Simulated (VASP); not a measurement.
# Ga2AsP (P3m1) in VASP: G0W0 quasiparticle levels with LDA

Aim: the G0W0 quasiparticle levels of Ga2AsP with LDA.

Everything below comes from runs of VASP 6.6.1. Logs are shortened: lines on timing, memory, paths and dates and some standing lists are left out, and cuts for length are marked.

## (1) The cell of the first run

It takes space group P3m1 (No. 156, trigonal). The conventional cell has a = 3.918 Å, b = 3.918 Å, c = 6.459 Å, α = 90.00°, β = 90.00°, γ = 120.00°. Within 3.1 Å of P (site symmetry 3m) lie 4 Ga at 2.37 to 2.39 Å. As (site symmetry 3m) has 4 Ga at 2.42 to 2.46 Å within 3.2 Å. Within 3.1 Å of Ga (site symmetry 3m) lie 1 P at 2.37 Å and 3 As at 2.42 Å. Ga (site symmetry 3m) has 3 P at 2.39 Å and 1 As at 2.46 Å within 3.2 Å.

## (2) G0W0 quasiparticle levels, LDA

POSCAR

```
Ga2AsP
1.0
    3.9183897683      0.0000000000      0.0000000000
   -1.9591948842      3.3934250813      0.0000000000
    0.0000000000      0.0000000000      6.4588142349
P As Ga
1 1 2
Direct
    0.6666666667      0.3333333333     -0.0001326269
    0.3333333333      0.6666666667      0.4988408438
    0.6666666667      0.3333333333      0.6329185597
    0.3333333333      0.6666666667      0.1183732232
```

INCAR.step1

```
SYSTEM = Ga2AsP
PREC = Accurate
ENCUT = 500
EDIFF = 1E-8
ISMEAR = 0
SIGMA = 0.01
LREAL = .False.
LASPH = .True.
NELM = 60
ALGO = Normal
LWAVE = .True.
LCHARG = .False.
GGA = CA
```

INCAR.step2

```
SYSTEM = Ga2AsP
PREC = Accurate
ENCUT = 500
EDIFF = 1E-8
ISMEAR = 0
SIGMA = 0.01
LREAL = .False.
LASPH = .True.
NELM = 1
ALGO = Exact
LWAVE = .True.
LCHARG = .False.
GGA = CA
NBANDS = 48
LOPTICS = .True.
ISTART = 1
```

INCAR.step3

```
SYSTEM = Ga2AsP
PREC = Accurate
ENCUT = 500
EDIFF = 1E-8
ISMEAR = 0
SIGMA = 0.01
LREAL = .False.
LASPH = .True.
ALGO = EVGW0
LWAVE = .False.
LCHARG = .False.
GGA = CA
NELMGW = 1
NBANDS = 48
ENCUTGW = 60
NOMEGA = 48
PRECFOCK = Fast
ISTART = 1
NBANDSGW = 26
```

KPOINTS

```
regular mesh
0
Gamma
  3 3 2
  0 0 0
```

Potentials or basis: VASP PAW LDA potentials, release 64 (P_GW, As_GW, Ga_d_GW).

The run is started by

```bash
$ cat potpaw_LDA.64/P_GW/POTCAR potpaw_LDA.64/As_GW/POTCAR potpaw_LDA.64/Ga_d_GW/POTCAR > POTCAR
$ cp INCAR.step1 INCAR
$ mpirun -np 1 vasp_std > vasp.out
$ cp INCAR.step2 INCAR
$ mpirun -np 1 vasp_std > vasp.out
$ cp INCAR.step3 INCAR
$ mpirun -np 1 vasp_std > vasp.out
```

OUTCAR:

```text
SYSTEM = Ga2AsP
   PREC = Accurate
   ENCUT = 500
   EDIFF = 1E-8
   ISMEAR = 0
   LREAL = .False.
   LASPH = .True.
   GGA = CA
   NELMGW = 1
   ENCUTGW = 60
   PRECFOCK = Fast
   ISTART = 1

 ion  position               nearest neighbor table
   1  0.667  0.333  1.000-   3 2.37   4 2.39   4 2.39   4 2.39
   2  0.333  0.667  0.499-   3 2.42   3 2.42   3 2.42   4 2.46
   3  0.667  0.333  0.633-   1 2.37   2 2.42   2 2.42   2 2.42
   4  0.333  0.667  0.118-   1 2.39   1 2.39   1 2.39   2 2.46

  LATTYP: Found a hexagonal cell.
 ALAT       =     3.9183897683
 C/A-ratio  =     1.6483337842

  Lattice vectors:

 A1 = (   3.9183897683,   0.0000000000,   0.0000000000)
 A2 = (  -1.9591948842,   3.3934250813,   0.0000000000)
 A3 = (   0.0000000000,   0.0000000000,   6.4588142349)

Analysis of symmetry for initial positions (statically):
=====================================================================
 Subroutine PRICEL returns:
 Original cell was already a primitive cell.

 Routine SETGRP: Setting up the symmetry group for a
 hexagonal supercell.

 Subroutine GETGRP returns: Found  6 space group operations
 (whereof  6 operations were pure point group operations)
 out of a pool of 24 trial point group operations.

The static configuration has the point symmetry C_3v.

Analysis of symmetry for dynamics (positions and initial velocities):
=====================================================================
 Subroutine PRICEL returns:
 Original cell was already a primitive cell.

 Routine SETGRP: Setting up the symmetry group for a
 hexagonal supercell.

 Subroutine GETGRP returns: Found  6 space group operations
 (whereof  6 operations were pure point group operations)
 out of a pool of 24 trial point group operations.

The dynamic configuration has the point symmetry C_3v.

 Subroutine INISYM returns: Found  6 space group operations
 (whereof  6 operations are pure point group operations),
 and found     1 'primitive' translations

----------------------------------------------------------------------------------------

                                     Primitive cell

  volume of cell :      85.8813

  direct lattice vectors                    reciprocal lattice vectors
     3.918389768  0.000000000  0.000000000     0.255206873  0.147343757  0.000000000
    -1.959194884  3.393425081  0.000000000     0.000000000  0.294687514  0.000000000
     0.000000000  0.000000000  6.458814235     0.000000000  0.000000000  0.154827181

  length of vectors
[... 38 lines left out ...]

 Found      6 irreducible k-points:

 Following reciprocal coordinates:
            Coordinates               Weight
  0.000000  0.000000  0.000000      1.000000
  0.333333  0.000000  0.000000      6.000000
  0.333333  0.333333  0.000000      2.000000
  0.000000  0.000000  0.500000      1.000000
  0.333333  0.000000  0.500000      6.000000
  0.333333  0.333333  0.500000      2.000000
   k-points           NKPTS =      6   k-points in BZ     NKDIM =     18   number of bands    NBANDS=     48
   number of dos      NEDOS =    301   number of ions     NIONS =      4
   total plane-waves  NPLWV =  43200
   dimension x,y,z NGX =    30 NGY =   30 NGZ =   48
   dimension x,y,z NGXF=    60 NGYF=   60 NGZF=   96
   ions per type =               1   1   2
   NGX,Y,Z   is equivalent  to a cutoff of  12.73, 12.73, 12.35 a.u.
   NGXF,Y,Z  is equivalent  to a cutoff of  25.46, 25.46, 24.71 a.u.
 SYSTEM =  Ga2AsP
   PREC   = accura    normal or accurate (medium, high low for compatibility)
   ISTART =      1    job   : 0-new  1-cont  2-samecut
   ICHARG =      0    charge: 1-file 2-atom 10-const
   ISPIN  =      1    spin polarized calculation?
   LNONCOLLINEAR =      F non collinear calculations
   LSORBIT =      F    spin-orbit coupling
   LASPH  =      T    aspherical Exc in radial PAW
   ENCUT  =  500.0 eV  36.75 Ry    6.06 a.u.   7.14  7.14 11.78*2*pi/ulx,y,z
   NELM   =     60;   NELMIN=  2; NELMDL=  0     # of ELM steps
   EDIFF  = 0.1E-07   stopping-criterion for ELM
   LREAL  =      F    real-space projection
   EDIFFG = 0.1E-06   stopping-criterion for IOM
   NSW    =      0    number of steps for IOM
   IBRION =     -1    ionic relax: 0-MD 1-quasi-New 2-CG
   NFREE  =      0    steps in history (QN), initial steepest desc. (CG)
   ISIF   =      0    stress and relaxation
   ISYM   =      3    0-nonsym 1-usesym 2-fastsym
   POTIM  = 0.5000    time-step for ionic-motion
   TEBEG  =    0.0;   TEEND  =   0.0 temperature during run
   PSTRESS=    0.0 pullay stress
   NELECT =      36.0000    total number of electrons
   NUPDOWN=      -1.0000    fix difference up-down
   EMIN   =  10.00;   EMAX   =-10.00  energy-range for DOS
   EFERMI =   0.00;   METHOD = LEGACY
   ISMEAR =     0;   SIGMA  =   0.01  broadening in eV -4-tet -1-fermi 0-gaus
   EFERMI_NEDOS =   21; number of points for ismear=-14 and -15
   IALGO  =     38    algorithm
   IMIX   =      4    mixing-type and parameters
     AMIX     =   0.40;   BMIX     =  1.00
     AMIX_MAG =   1.60;   BMIX_MAG =  1.00
  volume/ion in A,a.u.               =      21.47       144.89
  Fermi-wavevector in a.u.,A,eV,Ry     =   1.225207  2.315305 20.424140  1.501132
  Thomas-Fermi vector in A             =   2.360253
   LORBIT       =      0    0 simple, 1 ext, 2 COOP (PROOUT), +10 PAW based schemes
   GGA     = CA    functional components
   LHFCALC =     T    Hartree Fock is set to
   PRECFOCK=fast      Normal, Fast or Accurate (Low or Medium for compatibility)
   ENCUT4O =  -1.0   cutoff for four orbital integrals eV
   NKREDX  =     1    reduce k-point grid by
   NKREDY  =     1    reduce k-point grid by
   NKREDZ  =     1    reduce k-point grid by
   AEXX    =    1.0000 exact exchange contribution
   HFSCREEN=    0.0000 screening length (either q_TF or 0.3 A-1)
   HFSCREENC=   0.0000 screening length for correlation (either q_TF or 0.3 A-1)
   ENCUTFOCK=  -1.0 apply spherical cutoff to Coloumb kernel
   IVDW    =     0    specifies the selected vdW correction
   LEPSILON=     F    determine dielectric tensor
   LRPA    =     F    only Hartree local field effects (RPA)
   LRPAFORCE           =     F    calculate RPA forces
   ENCUTGW             =  60.0    cutoff for response function in eV
   ENCUTGWSOFT         =  48.0    soft cutoff for Coulomb kernel in GW response function in eV
   ENCUTLF             =  -1.0    cutoff for local field effects
   NELMGW              =     1    number of iterations in solving QP/BSE equation
   NELMHF              =     1    number of iterations in the inner HF iteration
   NKREDLFX            =     1    NKREDLFY  =   1   NKREDLFZ  =   1
 non-spin polarized calculation
 Gauss-broadening in eV      SIGMA  =   0.01
  energy-cutoff  :      500.00
  volume of cell :       85.88
 maximum number of plane-waves:      2208
 NGX is ok and might be reduce to    30
  NGX = 16; NGY = 16; NGZ = 28
   NGX = 15   NGY = 15   NGZ = 23
 maximum number of plane-waves:        99
 NGX is ok and might be reduce to    10

 QP shifts <psi_nk| G(iteration)W_0 |psi_nk>: iteration 1
 for sc-GW calculations column KS-energies equals QP-energies in previous step
 and V_xc(KS)=  KS-energies - (<T + V_ion + V_H > + <T+V_H+V_ion>^1  + <V_x>^1)

 k-point   1 :       0.0000    0.0000    0.0000
  band No.  KS-energies  QP-energies   sigma(KS)   V_xc(KS)     V^pw_x(r,r')   Z            occupation Imag(sigma)

      1     -11.0576     -14.3325     -26.5476     -21.6271     -34.6761       0.6656       2.0000       0.3172
      2     -10.9899     -14.3696     -26.9345     -21.8766     -35.0493       0.6682       2.0000       0.2983
      3     -10.9899     -14.3696     -26.9345     -21.8766     -35.0493       0.6682       2.0000       0.2983
      4     -10.9253     -14.3418     -27.0546     -21.9540     -35.1236       0.6698       2.0000       0.2590
      5     -10.9253     -14.3418     -27.0546     -21.9540     -35.1236       0.6698       2.0000       0.2590
      6     -10.8999     -14.2016     -26.6986     -21.7561     -34.8524       0.6680       2.0000       0.3014
[... 168 lines left out ...]
     25      11.5694      12.5736      -8.7502     -10.0557      -4.6565       0.7692       0.0000      -0.2523
     26      11.6140      12.9577      -9.3619     -11.1377      -4.8013       0.7567       0.0000      -0.3570
```

OUTCAR.step1:

```text
SYSTEM = Ga2AsP
   PREC = Accurate
   ENCUT = 500
   EDIFF = 1E-8
   ISMEAR = 0
   LREAL = .False.
[... 359 lines left out ...]
     -0.00000      2.26228      3.22192         0.000000     -0.000000     -0.041399
      1.95919      1.13114      4.08790         0.000000      0.000000      0.019238
     -0.00000      2.26228      0.76455        -0.000000     -0.000000      0.048212
 -----------------------------------------------------------------------------------
    total drift:                                0.000000      0.000000     -0.000188

  FREE ENERGIE OF THE ION-ELECTRON SYSTEM (eV)
  ---------------------------------------------------
  free  energy   TOTEN  =       -19.4158775710 eV

  energy  without entropy=      -19.4158775710  energy(sigma->0) =      -19.41587757
```

It took 4.1 min on 1 thread of Intel Xeon Platinum 8375C at 2.90GHz (Ice Lake), shared host; peak memory 0.92 GiB.

Results:

```yaml
Band_gap_on_the_k_mesh_mean-field_level: 0.69 eV, direct
Quasiparticle_gap: 1.42 eV
Least_direct_quasiparticle_gap: 1.42 eV
```

Caveat: the k points lie up to 0.62 Å⁻¹ apart; bands, screening cutoff and mesh are small and nothing is extrapolated, so the quasiparticle values aren't converged.
